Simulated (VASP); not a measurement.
A run of VASP 6.6.1 is set up as follows.

INCAR

```
PREC = Accurate ; ENCUT = 520
EDIFF = 1E-8 ; ISMEAR = -1
SIGMA = 0.08 ; LREAL = F
LASPH = T ; NELM = 80
ALGO = Normal ; ISIF = 2
LWAVE = F ; LCHARG = F
GGA = PE ; LEFG = T
NBANDS = 10
```

KPOINTS

```
Automatic mesh
0
Gamma
  15 15 8
```

POSCAR

```
Li
1.0
    3.1110021516      0.0466650323      0.0466650323
   -1.5150879724      2.6708743784      0.0170805873
    0.0763950000      0.0763950000      5.0930000000
Li
2
Direct
    0.3333333333      0.6666666667      0.2500000000
    0.6666666667      0.3333333333      0.7500000000
```

Potentials or basis: VASP PAW PBE potentials, release 64 (Li_sv).

The run is started by

```sh
$ cat potpaw_PBE.64/Li_sv/POTCAR > POTCAR
$ mpirun -np 1 vasp_std > vasp.out
```

(1) Estimate the band gap on the k mesh.

(2) Predict the largest force.

## Answers

(1) zero (bands 3 and 4 overlap by 4.40 eV).

(2) 0.010 eV/Å.

Caveat: the cell differs from its parent crystal (equal xy, yz and zx shear strains of +3 %); without QUAD_EFG the Cq values of the log hold for a quadrupole moment of 1 mb, not for the nuclei.

Run time: the VASP run behind this (2 atoms in its input) took 3.5 min of wall time on one MPI rank of Intel Xeon Platinum 8259CL (Skylake/Cascade Lake). The host was shared, so the time is rough.
